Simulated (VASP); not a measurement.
**N: single point with PBE**

Crystal: N.

```
N
1.0
     5.56052    0.00000    0.00000
     0.00000    5.56052    0.00000
     0.00000    0.00000    5.56052
N
8
Direct
  0.05740 0.44260 0.55740
  0.44260 0.55740 0.05740
  0.55740 0.05740 0.44260
  0.94260 0.94260 0.94260
  0.94260 0.55740 0.44260
  0.55740 0.44260 0.94260
  0.44260 0.94260 0.55740
  0.05740 0.05740 0.05740
```

- Program: VASP 6.6.1
- Task: single point
- Functional: PBE
- Potentials or basis: VASP PAW PBE potentials, release 64 (N_h)
- Cutoff: 1330 eV
- k mesh: 5 × 5 × 5
- Occupations: fermi-dirac, width 0.05 eV
- Spin: no spin polarisation

```yaml
Pressure: -0.1 GPa
Largest_force: 0.560 eV/Å
Band_gap_on_the_k_mesh: 7.29 eV (least direct gap 7.32 eV)
```

Forces in eV/Å, atoms in the order of the input:
```
N   -0.324  0.324 -0.324
N    0.324 -0.324 -0.324
N   -0.324 -0.324  0.324
N    0.324  0.324  0.324
N    0.324 -0.324  0.324
N   -0.324  0.324  0.324
N    0.324  0.324 -0.324
N   -0.324 -0.324 -0.324
```

Levels at points of the mesh, in eV from the valence-band top:
```csv
k point,band 17,band 18,band 19,band 20,band 21,band 22,band 23,band 24
"(0.00, 0.00, 0.00)",-0.96,-0.03,-0.03,-0.03,7.29,7.29,7.29,8.20
```

Run time: 110 s on 1 thread of Intel(R) Xeon(R) 6975P-C (Granite Rapids) (shared host), peak memory 0.74 GiB.

Caveat: this functional lacks dispersion, which holds the molecules together, so the pressure and a relaxed volume are unreliable; an odd mesh through Γ misses points on the zone boundary, where band edges can lie.
